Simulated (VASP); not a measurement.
# Ga4AsP3 (I-42m) in VASP: a series of runs

Ga4AsP3 is run at these levels: r2SCAN; tasks: single point.

Program: VASP 6.6.1. These are calculated values, not measurements. Logs are shortened: lines on timing, memory, paths and dates and some standing lists are left out, and cuts for length are marked.

## Step 1: The cell of the first run

It takes space group I-42m (No. 121, tetragonal). The conventional cell has a = 5.504 Å, b = 5.504 Å, c = 11.006 Å, α = 90.00°, β = 90.00°, γ = 90.00°. P (site symmetry -4) has 4 Ga at 2.37 Å within 3.1 Å. Within 3.1 Å of P (site symmetry -42m) lie 4 Ga at 2.36 Å. Ga (site symmetry m) has 3 P at 2.36 to 2.37 Å and 1 As at 2.43 Å within 3.1 Å. Within 3.2 Å of As (site symmetry -42m) lie 4 Ga at 2.43 Å.

## Step 2: Single point, r2SCAN

File POSCAR:

```
Ga4AsP3
1.0
   -2.7519796841      2.7519796841      5.5028866002
    2.7519796841     -2.7519796841      5.5028866002
    2.7519796841      2.7519796841     -5.5028866002
P Ga As
3 4 1
Direct
    0.2500000000      0.7500000000      0.5000000000
    0.5000000000      0.5000000000      0.0000000000
    0.7500000000      0.2500000000      0.5000000000
    0.8711420424      0.3830860113      0.0000000000
    0.1288579576      0.1288579576      0.5119439690
    0.3830860113      0.8711420424      0.0000000000
    0.6169139887      0.6169139887      0.4880560310
    0.0000000000      0.0000000000      0.0000000000
```

File INCAR.step1:

```
SYSTEM = Ga4AsP3
PREC = Accurate
ENCUT = 520
ISMEAR = -1
SIGMA = 0.02
LREAL = .FALSE.
LASPH = .TRUE.
NELM = 100
NBANDS = 46
GGA = PE
ALGO = Normal
EDIFF = 1E-4
LWAVE = .TRUE.
LCHARG = .FALSE.
```

File INCAR.step2:

```
SYSTEM = Ga4AsP3
PREC = Accurate
ENCUT = 520
EDIFF = 1E-6
ISMEAR = -1
SIGMA = 0.02
LREAL = .FALSE.
LASPH = .TRUE.
NELM = 100
ALGO = Normal
ISIF = 2
LWAVE = .FALSE.
LCHARG = .TRUE.
METAGGA = R2SCAN
LMIXTAU = .TRUE.
LELF = .TRUE.
LVHAR = .TRUE.
NBANDS = 46
ISTART = 1
```

File KPOINTS:

```
regular mesh
0
G
  6 6 6
  0 0 0
```

Potentials or basis: VASP PAW PBE potentials, release 64 (P, Ga_d, As).

Command:

```sh
$ cat potpaw_PBE.64/P/POTCAR potpaw_PBE.64/Ga_d/POTCAR potpaw_PBE.64/As/POTCAR > POTCAR
$ cp INCAR.step1 INCAR
$ mpirun -np 1 vasp_std > vasp.out
$ cp INCAR.step2 INCAR
$ mpirun -np 1 vasp_std > vasp.out
```

OUTCAR:

```text
SYSTEM = Ga4AsP3
   PREC = Accurate
   ENCUT = 520
   EDIFF = 1E-6
   ISMEAR = -1
   LREAL = .FALSE.
   LASPH = .TRUE.
   NELM = 100
   ISIF = 2
   METAGGA = R2SCAN
   ISTART = 1

 ion  position               nearest neighbor table
   1  0.250  0.750  0.500-   5 2.37   4 2.37   6 2.37   7 2.37
   2  0.500  0.500  0.000-   7 2.36   6 2.36   4 2.36   5 2.36
   3  0.750  0.250  0.500-   5 2.37   6 2.37   4 2.37   7 2.37
   4  0.871  0.383  0.000-   2 2.36   1 2.37   3 2.37   8 2.43
   5  0.129  0.129  0.512-   2 2.36   1 2.37   3 2.37   8 2.43
   6  0.383  0.871  0.000-   2 2.36   3 2.37   1 2.37   8 2.43
   7  0.617  0.617  0.488-   2 2.36   1 2.37   3 2.37   8 2.43
   8  0.000  0.000  0.000-   4 2.43   6 2.43   7 2.43   5 2.43

  LATTYP: Found a body centered tetragonal cell.
 ALAT       =     5.5039593682
 C/A-ratio  =     1.9996101832

  Lattice vectors:

 A1 = (  -2.7519796841,   2.7519796841,   5.5028866002)
 A2 = (   2.7519796841,  -2.7519796841,   5.5028866002)
 A3 = (   2.7519796841,   2.7519796841,  -5.5028866002)

Analysis of symmetry for initial positions (statically):
=====================================================================
 Subroutine PRICEL returns:
 Original cell was already a primitive cell.

 Routine SETGRP: Setting up the symmetry group for a
 body centered tetragonal supercell.

 Subroutine GETGRP returns: Found  8 space group operations
 (whereof  8 operations were pure point group operations)
 out of a pool of 16 trial point group operations.

The static configuration has the point symmetry D_2d.

Analysis of symmetry for dynamics (positions and initial velocities):
=====================================================================
 Subroutine PRICEL returns:
 Original cell was already a primitive cell.

 Routine SETGRP: Setting up the symmetry group for a
 body centered tetragonal supercell.

 Subroutine GETGRP returns: Found  8 space group operations
 (whereof  8 operations were pure point group operations)
 out of a pool of 16 trial point group operations.

The dynamic configuration has the point symmetry D_2d.

 Subroutine INISYM returns: Found  8 space group operations
 (whereof  8 operations are pure point group operations),
 and found     1 'primitive' translations

----------------------------------------------------------------------------------------

                                     Primitive cell

  volume of cell :     166.7021

  direct lattice vectors                    reciprocal lattice vectors
    -2.751979684  2.751979684  5.502886600     0.000000000  0.181687388  0.090861404
     2.751979684 -2.751979684  5.502886600     0.181687388  0.000000000  0.090861404
     2.751979684  2.751979684 -5.502886600     0.181687388  0.181687388  0.000000000

  length of vectors
     6.740070126  6.740070126  6.740070126     0.203140595  0.203140595  0.256944768

  position of ions in fractional coordinates (direct lattice)
     0.250000000  0.750000000  0.500000000
     0.500000000  0.500000000  0.000000000
     0.750000000  0.250000000  0.500000000
     0.871142042  0.383086011  0.000000000
     0.128857958  0.128857958  0.511943969
     0.383086011  0.871142042  0.000000000
     0.616913989  0.616913989  0.488056031
     0.000000000  0.000000000  0.000000000

  ion indices of the primitive-cell ions
   primitive index   ion index
                 1           1
                 2           2
                 3           3
                 4           4
                 5           5
                 6           6
                 7           7
                 8           8

----------------------------------------------------------------------------------------

 KPOINTS: regular mesh

Automatic generation of k-mesh.
 Grid dimensions read from file:
 generate k-points for:    6    6    6

 Generating k-lattice:

  Cartesian coordinates                     Fractional coordinates (reciprocal lattice)
     0.000000000  0.030281231  0.015143567     0.166666667  0.000000000  0.000000000
     0.030281231  0.000000000  0.015143567     0.000000000  0.166666667  0.000000000
     0.030281231  0.030281231  0.000000000     0.000000000  0.000000000  0.166666667

  Length of vectors
     0.033856766  0.033856766  0.042824128

  Shift w.r.t. Gamma in fractional coordinates (k-lattice)
     0.000000000  0.000000000  0.000000000

 Subroutine IBZKPT returns following result:
 ===========================================

 Found     30 irreducible k-points:

 Following reciprocal coordinates:
            Coordinates               Weight
  0.000000  0.000000  0.000000      1.000000
  0.166667  0.000000  0.000000      8.000000
  0.333333  0.000000  0.000000      8.000000
  0.500000  0.000000  0.000000      4.000000
  0.166667  0.166667  0.000000      8.000000
  0.333333  0.166667  0.000000     16.000000
[... 16 lines left out ...]
 -0.333333 -0.333333  0.166667      8.000000
 -0.166667 -0.333333  0.166667      8.000000
 [... further k-points ...]
   k-points           NKPTS =     30   k-points in BZ     NKDIM =     30   number of bands    NBANDS=     46
   number of dos      NEDOS =    301   number of ions     NIONS =      8
   total plane-waves  NPLWV = 125000
   dimension x,y,z NGX =    50 NGY =   50 NGZ =   50
   dimension x,y,z NGXF=   100 NGYF=  100 NGZF=  100
   ions per type =               3   4   1
   NGX,Y,Z   is equivalent  to a cutoff of  12.33, 12.33, 12.33 a.u.
   NGXF,Y,Z  is equivalent  to a cutoff of  24.67, 24.67, 24.67 a.u.
 SYSTEM =  Ga4AsP3
   PREC   = accura    normal or accurate (medium, high low for compatibility)
   ISTART =      1    job   : 0-new  1-cont  2-samecut
   ICHARG =      0    charge: 1-file 2-atom 10-const
   ISPIN  =      1    spin polarized calculation?
   LNONCOLLINEAR =      F non collinear calculations
   LSORBIT =      F    spin-orbit coupling
   LASPH  =      T    aspherical Exc in radial PAW
   ENCUT  =  520.0 eV  38.22 Ry    6.18 a.u.  12.53 12.53 12.53*2*pi/ulx,y,z
   NELM   =    100;   NELMIN=  2; NELMDL=  0     # of ELM steps
   EDIFF  = 0.1E-05   stopping-criterion for ELM
   LREAL  =      F    real-space projection
[... 7 lines left out ...]
   TEBEG  =    0.0;   TEEND  =   0.0 temperature during run
   PSTRESS=    0.0 pullay stress
   NELECT =      72.0000    total number of electrons
   NUPDOWN=      -1.0000    fix difference up-down
   EMIN   =  10.00;   EMAX   =-10.00  energy-range for DOS
   EFERMI =   0.00;   METHOD = LEGACY
   ISMEAR =    -1;   SIGMA  =   0.02  broadening in eV -4-tet -1-fermi 0-gaus
   EFERMI_NEDOS =   21; number of points for ismear=-14 and -15
   IALGO  =     38    algorithm
   IMIX   =      4    mixing-type and parameters
     AMIX     =   0.40;   BMIX     =  1.00
     AMIX_MAG =   1.60;   BMIX_MAG =  1.00
  volume/ion in A,a.u.               =      20.84       140.62
  Fermi-wavevector in a.u.,A,eV,Ry     =   1.237481  2.338501 20.835419  1.531360
  Thomas-Fermi vector in A             =   2.372047
   LORBIT       =      0    0 simple, 1 ext, 2 COOP (PROOUT), +10 PAW based schemes
   METAGGA = R2SCAN    functional components
   LHFCALC =     F    Hartree Fock is set to
   AEXX    =    0.0000 exact exchange contribution
   IVDW    =     0    specifies the selected vdW correction
   LEPSILON=     F    determine dielectric tensor
   LRPA    =     F    only Hartree local field effects (RPA)
 non-spin polarized calculation
  energy-cutoff  :      520.00
  volume of cell :      166.70
 maximum number of plane-waves:      4513
   NGX = 25   NGY = 25   NGZ = 25

 number of electron      72.0000011 magnetization

 Free energy of the ion-electron system (eV)
  ---------------------------------------------------
  ext. energy  EPLUGINS =         0.00000000
  ---------------------------------------------------
  free energy    TOTEN  =       -91.41759969 eV

  energy without entropy =      -91.41759969  energy(sigma->0) =      -91.41759969

 E-fermi :   4.7132     XC(G=0): -10.4696

 val. band max:        4.2447900494   @ k =   0.0000   0.0000   0.0000
 cond. band min:       5.9510855431   @ k =   0.5000   0.5000   0.5000
 fundamental gap:      1.7062954937
 Fermi energy:         4.7132459994

 k-point     1 :       0.0000    0.0000    0.0000
  band No.  band energies     occupation
      1     -10.9388      2.00000
      2     -10.9252      2.00000
      3     -10.9180      2.00000
      4     -10.8113      2.00000
      5     -10.8111      2.00000
      6     -10.8111      2.00000
[... 38 lines left out ...]
     45       9.4837      0.00000
     46       9.4837      0.00000

 k-point     2 :       0.1667    0.0000    0.0000
  band No.  band energies     occupation
      1     -10.9334      2.00000
      2     -10.9232      2.00000
      3     -10.9159      2.00000
      4     -10.8246      2.00000
      5     -10.8075      2.00000
      6     -10.8061      2.00000
[... 38 lines left out ...]
     45       9.2178      0.00000
     46      10.0320      0.00000

 k-point     3 :       0.3333    0.0000    0.0000
  band No.  band energies     occupation
      1     -10.9221      2.00000
      2     -10.9172      2.00000
      3     -10.9071      2.00000
      4     -10.8550      2.00000
      5     -10.7975      2.00000
      6     -10.7942      2.00000
[... 38 lines left out ...]
     45       9.8869      0.00000
     46      10.1640      0.00000

 k-point     4 :       0.5000    0.0000    0.0000
  band No.  band energies     occupation
      1     -10.9169      2.00000
      2     -10.9126      2.00000
      3     -10.8896      2.00000
      4     -10.8824      2.00000
      5     -10.7864      2.00000
      6     -10.7841      2.00000
[... 920 lines left out ...]
     45       9.4207      0.00000
     46       9.8483      0.00000

 k-point    23 :      -0.3333   -0.3333    0.1667
  band No.  band energies     occupation
      1     -10.9305      2.00000
      2     -10.9218      2.00000
      3     -10.9100      2.00000
      4     -10.8591      2.00000
      5     -10.7968      2.00000
      6     -10.7943      2.00000
[... 38 lines left out ...]
     45       9.7857      0.00000
     46      10.4588      0.00000

 k-point    24 :      -0.1667   -0.3333    0.1667
  band No.  band energies     occupation
      1     -10.9310      2.00000
      2     -10.9223      2.00000
      3     -10.9214      2.00000
      4     -10.8412      2.00000
      5     -10.8030      2.00000
      6     -10.7997      2.00000
[... 38 lines left out ...]
     45       9.1384      0.00000
     46       9.8741      0.00000

 [... further k-points ...]
[... 5 lines left out ...]
  --------------------------------------------------------------------------------------
  -------------------------------------------------------------------------------------
  Total        0.0065219      0.0065219      0.0360384      0.0000000      0.0000000     -0.0000000
  in kB        0.0626821      0.0626821      0.3463661      0.0000000      0.0000000     -0.0000000
  external PRESSURE =       0.1572435 kB  Pullay stress =       0.0000000 kB

 VOLUME and BASIS-vectors are now :
 -----------------------------------------------------------------------------
  energy-cutoff  :      520.00
  volume of cell :      166.70
      direct lattice vectors                 reciprocal lattice vectors
    -2.751979684  2.751979684  5.502886600     0.000000000  0.181687388  0.090861404
     2.751979684 -2.751979684  5.502886600     0.181687388  0.000000000  0.090861404
     2.751979684  2.751979684 -5.502886600     0.181687388  0.181687388  0.000000000

 POSITION                                       TOTAL-FORCE (eV/Angst)
 -----------------------------------------------------------------------------------
      2.75198      0.00000      2.75144        -0.000000      0.000000     -0.000000
      0.00000      0.00000      5.50289        -0.000000      0.000000     -0.000000
      0.00000      2.75198      2.75144        -0.000000      0.000000     -0.000000
     -1.34312      1.34312      6.90187         0.003653     -0.003653      0.005571
      1.40886      1.40886     -1.39899         0.003653      0.003653     -0.005571
      1.34312     -1.34312      6.90187        -0.003653      0.003653      0.005571
      1.34312      1.34312      4.10390        -0.003653     -0.003653     -0.005571
      0.00000      0.00000      0.00000        -0.000000      0.000000     -0.000000
 -----------------------------------------------------------------------------------
    total drift:                               -0.000916     -0.000916     -0.000700

  FREE ENERGIE OF THE ION-ELECTRON SYSTEM (eV)
  ---------------------------------------------------
  free  energy   TOTEN  =       -91.4175996907 eV

  energy  without entropy=      -91.4175996907  energy(sigma->0) =      -91.41759969
```

Run time: 17 min. Hardware: 1 thread of AMD EPYC 9R14 (Zen 4), shared host; peak memory 0.45 GiB.

What came out:

```yaml
Free_energy: -91.4176 eV
Pressure: 0.0 GPa
Largest_force: 0.008 eV/Å
Band_gap_on_the_k_mesh: 1.71 eV (least direct gap 1.83 eV)
```

Forces on the atoms (eV/Å):
```
P    0.000  0.000  0.000
P    0.000  0.000  0.000
P    0.000  0.000  0.000
Ga   0.004 -0.004  0.006
Ga   0.004  0.004 -0.006
Ga  -0.004  0.004  0.006
Ga  -0.004 -0.004 -0.006
As   0.000  0.000  0.000
```

Caveat: the PAW data sets were made with another functional, which shifts forces and pressure a little.

(Part 1 of 2 ends here.)
